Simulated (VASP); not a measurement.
# Ga16As15 (a cell with a defect) in VASP: single point with PBE

Aim: the single point of Ga16As15 (a cell with a defect) with PBE.

Program: VASP 6.6.1. These are calculated values, not measurements. Logs are shortened: lines on timing, memory, paths and dates and some standing lists are left out, and cuts for length are marked.

## Step 1: The cell of the first run

The cell holds a defect, 31 atoms: a = 9.812 Å, b = 9.812 Å, c = 9.812 Å, α = 109.47°, β = 109.47°, γ = 109.47°.

## Step 2: Single point, PBE

INCAR

```
  ALGO = Normal
  EDIFF = 1E-6
  ENCUT = 400
  GGA = PE
  GGA_COMPAT = False
  ISIF = 2
  ISMEAR = -1
  LASPH = True
  LCHARG = True
  LELF = True
  LREAL = Auto
  LVHAR = True
  LWAVE = False
  NBANDS = 162
  NELECT = 280.0
  NELM = 120
  PREC = Accurate
  SIGMA = 0.01
```

KPOINTS

```
Automatic mesh
0
Gamma
  1 1 1
  0.25 0.25 0.25
```

POSCAR

```
Ga16As15
1.0
   -5.6649742000      5.6649742000     -5.6649742000
    5.6649742000      5.6649742000      5.6649742000
    5.6649742000     -5.6649742000     -5.6649742000
Ga As
16 15
Direct
   -0.0354578843     -0.0377635436     -0.0024410526
    0.0259790239      0.2730943594      0.7764570225
   -0.0059200623      0.4957664238      0.4982589329
    0.0005639920      0.7382461689      0.2543980695
    0.2668350193      0.0274220137      0.7820370126
    0.2440674840      0.2430542402      0.5355277699
    0.2476173678      0.4962415363      0.2203177730
    0.2467301616      0.7678422437     -0.0016117461
    0.4949362347     -0.0038352337      0.4990041261
    0.4823671571      0.2424320838      0.2130080310
    0.5148120533      0.5116336629     -0.0010032702
    0.4805939805      0.7456251963      0.7435311885
    0.7359001741      0.0004711407      0.2530981518
    0.7699707617      0.2462118009     -0.0015103334
    0.7442446958      0.4814684769      0.7417256199
    0.7068437311      0.7054303089      0.4617051919
    0.1737232095      0.1748795255      0.9991712760
   -0.0081006547      0.2450049111      0.5036472187
    0.0102333211      0.4884043426      0.2523569304
   -0.0113738382      0.7281713657     -0.0020177497
    0.2446713703     -0.0083719710      0.5082616263
    0.2736076009      0.5339471802     -0.0019009795
    0.2328578125      0.7568942679      0.7446634091
    0.4869179281      0.0104300563      0.2521521634
    0.5352762242      0.2704066154     -0.0021859764
    0.4999340509      0.5006570021      0.7402258778
    0.4865813864      0.7397181968      0.4932572332
    0.7307758789     -0.0116320918     -0.0017929473
    0.7568554328      0.2343835917      0.7447904176
    0.7335721847      0.4803141028      0.4874298457
    0.7586427313      0.7593730083      0.2577247395
```

Potentials or basis: VASP PAW PBE potentials, release 64 (Ga_d, As).

Launch:

```sh
$ cat potpaw_PBE.64/Ga_d/POTCAR potpaw_PBE.64/As/POTCAR > POTCAR
$ mpirun -np 1 vasp_std > vasp.out
```

OUTCAR:

```text
EDIFF = 1E-6
   ENCUT = 400
   GGA = PE
   ISIF = 2
   ISMEAR = -1
   LASPH = True
   LREAL = Auto
   NELECT = 280.0
   NELM = 120
   PREC = Accurate

 ion  position               nearest neighbor table
   1  0.965  0.962  0.998-  17 2.38  20 2.39  28 2.39
   2  0.026  0.273  0.776-  22 2.41  29 2.43  18 2.49  17 2.83
   3  0.994  0.496  0.498-  23 2.45  19 2.45  18 2.47  30 2.47
   4  0.001  0.738  0.254-  20 2.45  21 2.46  31 2.46  19 2.48
   5  0.267  0.027  0.782-  25 2.42  23 2.44  21 2.51  17 2.76
   6  0.244  0.243  0.536-  21 2.39  18 2.40  26 2.40
   7  0.248  0.496  0.220-  22 2.41  19 2.43  27 2.49  17 2.84
   8  0.247  0.768  0.998-  22 2.40  23 2.41  24 2.41  20 2.43
   9  0.495  0.996  0.499-  29 2.45  24 2.45  27 2.47  21 2.47
  10  0.482  0.242  0.213-  25 2.41  24 2.44  30 2.51  17 2.74
  11  0.515  0.512  0.999-  25 2.44  22 2.45  31 2.46  26 2.46
  12  0.481  0.746  0.744-  28 2.45  27 2.46  26 2.46  23 2.47
  13  0.736  0.000  0.253-  28 2.45  18 2.46  31 2.46  24 2.47
  14  0.770  0.246  0.998-  25 2.39  29 2.41  19 2.41  28 2.43
  15  0.744  0.481  0.742-  20 2.45  30 2.46  26 2.46  29 2.48
  16  0.707  0.705  0.462-  30 2.39  27 2.40  31 2.40
  17  0.174  0.175  0.999-   1 2.38  10 2.74   5 2.76   2 2.83   7 2.84
  18  0.992  0.245  0.504-   6 2.40  13 2.46   3 2.47   2 2.49
  19  0.010  0.488  0.252-  14 2.41   7 2.43   3 2.45   4 2.48
  20  0.989  0.728  0.998-   1 2.39   8 2.43   4 2.45  15 2.45
  21  0.245  0.992  0.508-   6 2.39   4 2.46   9 2.47   5 2.51
  22  0.274  0.534  0.998-   8 2.40   7 2.41   2 2.41  11 2.45
  23  0.233  0.757  0.745-   8 2.41   5 2.44   3 2.45  12 2.47
  24  0.487  0.010  0.252-   8 2.41  10 2.44   9 2.45  13 2.47
  25  0.535  0.270  0.998-  14 2.39  10 2.41   5 2.42  11 2.44
  26  0.500  0.501  0.740-   6 2.40  11 2.46  15 2.46  12 2.46
  27  0.487  0.740  0.493-  16 2.40  12 2.46   9 2.47   7 2.49
  28  0.731  0.988  0.998-   1 2.39  14 2.43  13 2.45  12 2.45
  29  0.757  0.234  0.745-  14 2.41   2 2.43   9 2.45  15 2.48
  30  0.734  0.480  0.487-  16 2.39  15 2.46   3 2.47  10 2.51
  31  0.759  0.759  0.258-  16 2.40  11 2.46   4 2.46  13 2.46

  LATTYP: Found a body centered cubic cell.
 ALAT       =    11.3299484000

  Lattice vectors:

 A1 = (  -5.6649742000,   5.6649742000,  -5.6649742000)
 A2 = (   5.6649742000,   5.6649742000,   5.6649742000)
 A3 = (   5.6649742000,  -5.6649742000,  -5.6649742000)

Analysis of symmetry for initial positions (statically):
=====================================================================
 Subroutine PRICEL returns:
 Original cell was already a primitive cell.

 Routine SETGRP: Setting up the symmetry group for a
 body centered cubic supercell.

 Subroutine GETGRP returns: Found  1 space group operations
 (whereof  1 operations were pure point group operations)
[... 160 lines left out ...]
   PSTRESS=    0.0 pullay stress
   NELECT =     280.0000    total number of electrons
   NUPDOWN=      -1.0000    fix difference up-down
   EMIN   =  10.00;   EMAX   =-10.00  energy-range for DOS
   EFERMI =   0.00;   METHOD = LEGACY
   ISMEAR =    -1;   SIGMA  =   0.01  broadening in eV -4-tet -1-fermi 0-gaus
   EFERMI_NEDOS =   21; number of points for ismear=-14 and -15
   IALGO  =     38    algorithm
   IMIX   =      4    mixing-type and parameters
     AMIX     =   0.40;   BMIX     =  1.00
     AMIX_MAG =   1.60;   BMIX_MAG =  1.00
  volume/ion in A,a.u.               =      23.46       158.30
  Fermi-wavevector in a.u.,A,eV,Ry     =   1.190994  2.250652 19.299411  1.418467
  Thomas-Fermi vector in A             =   2.327066
   LORBIT       =      0    0 simple, 1 ext, 2 COOP (PROOUT), +10 PAW based schemes
   GGA     = PE    functional components
   LHFCALC =     F    Hartree Fock is set to
   AEXX    =    0.0000 exact exchange contribution
   IVDW    =     0    specifies the selected vdW correction
   LEPSILON=     F    determine dielectric tensor
   LRPA    =     F    only Hartree local field effects (RPA)
 non-spin polarized calculation
  energy-cutoff  :      400.00
  volume of cell :      727.20
 maximum number of plane-waves:     13172
 NGX is ok and might be reduce to    64
   NGX = 31   NGY = 31   NGZ = 31

 number of electron     279.9999998 magnetization

 Free energy of the ion-electron system (eV)
  ---------------------------------------------------
  ext. energy  EPLUGINS =         0.00000000
  ---------------------------------------------------
  free energy    TOTEN  =      -132.37179573 eV

  energy without entropy =     -132.37179573  energy(sigma->0) =     -132.37179573

 E-fermi :   3.4107     XC(G=0):  -9.2861

 val. band max:        3.1726844968   @ k =   0.2500   0.2500   0.2500
 cond. band min:       4.0284728512   @ k =   0.2500   0.2500   0.2500
 fundamental gap:      0.8557883543
 Fermi energy:         3.4106659798

 k-point     1 :       0.2500    0.2500    0.2500
  band No.  band energies     occupation
      1     -11.5533      2.00000
      2     -11.5517      2.00000
      3     -11.5037      2.00000
      4     -11.5023      2.00000
      5     -11.4904      2.00000
      6     -11.4872      2.00000
[... 144 lines left out ...]
    151       5.7594      0.00000
    152       5.7777      0.00000
 [bands above 152 left out]

------------------------ aborting loop because EDIFF is reached ----------------------------------------

  FORCE on cell =-STRESS in cart. coord.  units (eV):
  Direction    XX          YY          ZZ          XY          YZ          ZX
  --------------------------------------------------------------------------------------
  -------------------------------------------------------------------------------------
  Total      -12.8370109     -1.3697266    -12.9318161      0.3230992      0.2929639     -0.3281223
  in kB      -28.2826887     -3.0178014    -28.4915648      0.7118568      0.6454623     -0.7229238
  external PRESSURE =     -19.9306850 kB  Pullay stress =       0.0000000 kB

 VOLUME and BASIS-vectors are now :
 -----------------------------------------------------------------------------
  energy-cutoff  :      400.00
  volume of cell :      727.20
      direct lattice vectors                 reciprocal lattice vectors
    -5.664974200  5.664974200 -5.664974200     0.000000000  0.088261655 -0.088261655
     5.664974200  5.664974200  5.664974200     0.088261655  0.088261655  0.000000000
     5.664974200 -5.664974200 -5.664974200     0.088261655  0.000000000 -0.088261655

 POSITION                                       TOTAL-FORCE (eV/Angst)
 -----------------------------------------------------------------------------------
      5.63808      5.26401     -5.66421         0.016710      0.012915     -0.005437
      5.79851     -2.70437     -2.99871        -0.008734     -0.007164     -0.013149
     -0.00031      5.61732     -5.64556        -0.008368      0.000820      0.005603
      5.62011      2.74418      2.73779         0.000326     -0.004569     -0.010190
      3.07395     -2.76326     -5.78649        -0.014208      0.016152      0.000079
      3.02801     -0.27422     -3.03949        -0.001277      0.003734      0.006006
[... 23 lines left out ...]
      1.32658      4.11536     -4.19598        -0.000246     -0.010334     -0.003763
      1.46414      7.13952     -1.45587        -0.005640     -0.002183     -0.000627
 -----------------------------------------------------------------------------------
    total drift:                               -0.002653     -0.002187     -0.006082

  FREE ENERGIE OF THE ION-ELECTRON SYSTEM (eV)
  ---------------------------------------------------
  free  energy   TOTEN  =      -132.3717957275 eV

  energy  without entropy=     -132.3717957275  energy(sigma->0) =     -132.37179573
```

OSZICAR:

```text
N       E                     dE             d eps       ncg     rms          rms(c)
DAV:   1     0.299121864022E+04    0.29912E+04   -0.99255E+04   324   0.210E+03
DAV:   2     0.473260098479E+03   -0.25180E+04   -0.24669E+04   356   0.590E+02
DAV:   3    -0.609561207379E+02   -0.53422E+03   -0.49425E+03   368   0.199E+02
DAV:   4    -0.132060635242E+03   -0.71105E+02   -0.69368E+02   408   0.649E+01
DAV:   5    -0.134953280937E+03   -0.28926E+01   -0.28662E+01   400   0.146E+01    0.123E+01
DAV:   6    -0.132764078939E+03    0.21892E+01   -0.53764E+00   424   0.173E+01    0.676E+00
DAV:   7    -0.132356514026E+03    0.40756E+00   -0.46269E+00   368   0.713E+00    0.172E+00
DAV:   8    -0.132346801972E+03    0.97121E-02   -0.95254E-01   360   0.859E+00    0.887E-01
DAV:   9    -0.132371187361E+03   -0.24385E-01   -0.22226E-01   384   0.278E+00    0.352E-01
DAV:  10    -0.132368711938E+03    0.24754E-02   -0.39494E-02   408   0.202E+00    0.188E-01
DAV:  11    -0.132370907259E+03   -0.21953E-02   -0.14648E-02   360   0.978E-01    0.967E-02
DAV:  12    -0.132371570403E+03   -0.66314E-03   -0.55780E-03   360   0.634E-01    0.391E-02
DAV:  13    -0.132371729020E+03   -0.15862E-03   -0.15412E-03   416   0.286E-01    0.315E-02
DAV:  14    -0.132371759699E+03   -0.30679E-04   -0.56762E-04   376   0.194E-01    0.141E-02
DAV:  15    -0.132371787080E+03   -0.27381E-04   -0.20690E-04   368   0.918E-02    0.835E-03
DAV:  16    -0.132371791860E+03   -0.47804E-05   -0.71743E-05   376   0.729E-02    0.418E-03
DAV:  17    -0.132371795343E+03   -0.34832E-05   -0.33821E-05   440   0.280E-02    0.265E-03
DAV:  18    -0.132371795728E+03   -0.38427E-06   -0.20637E-06   200   0.959E-03
   1 F= -.13237180E+03 E0= -.13237180E+03  d E =-.229110E-10
```

stdout:

```text
POSCAR found type information on POSCAR GaAs
 POSCAR found :  2 types and      31 ions
 scaLAPACK will be used
 LDA part: xc-table for (Slater+PW92), standard interpolation
 POSCAR, INCAR and KPOINTS ok, starting setup
 FFT: planning ... GRIDC
 FFT: planning ... GRID_SOFT
 FFT: planning ... GRID
 WAVECAR not read
 entering main loop
 the old and the new charge density differ
 old charge density:   283.00000 new  280.00000
    0.123E+01
```

Run time: 3.6 min. Hardware: 1 thread of Intel Xeon (Emerald Rapids), shared host; peak memory 0.57 GiB.

Results:

```yaml
Free_energy: -132.3718 eV
Largest_force: 0.040 eV/Å
```

Forces on the atoms (eV/Å):
```
Ga   0.017  0.013 -0.005
Ga  -0.009 -0.007 -0.013
Ga  -0.008  0.001  0.006
Ga   0.000 -0.005 -0.010
Ga  -0.014  0.016  0.000
Ga  -0.001  0.004  0.006
Ga  -0.027 -0.024 -0.016
Ga   0.004 -0.005 -0.001
Ga  -0.004  0.001  0.004
Ga   0.011  0.004 -0.024
Ga   0.004  0.002  0.011
Ga  -0.007  0.007 -0.008
Ga   0.005  0.001 -0.003
Ga  -0.003 -0.008 -0.007
Ga   0.004 -0.002  0.001
Ga   0.011  0.007  0.000
As  -0.002 -0.016  0.021
As   0.005 -0.003  0.005
As   0.010  0.000  0.009
As  -0.010  0.003 -0.007
As  -0.005 -0.010 -0.001
As   0.018  0.027  0.010
As   0.000 -0.005  0.001
As  -0.007 -0.001 -0.001
As  -0.003  0.013  0.001
As  -0.003 -0.004  0.000
As   0.013  0.000 -0.004
As   0.008  0.003  0.019
As  -0.001  0.000  0.012
As   0.000 -0.010 -0.004
As  -0.006 -0.002 -0.001
```

Levels at points of the mesh, in eV from the Fermi level:
```csv
k point,band 138,band 139,band 140,band 141,band 142,band 143
"(0.25, 0.25, 0.25)",-0.43,-0.39,-0.24,0.62,1.11,1.46
```

Caveat: the k points lie up to 0.78 Å⁻¹ apart; the cell carries a net charge on a neutralising background, which shifts energy and pressure; the cell is charged against a uniform background, so pressure and absolute levels hang on convention.
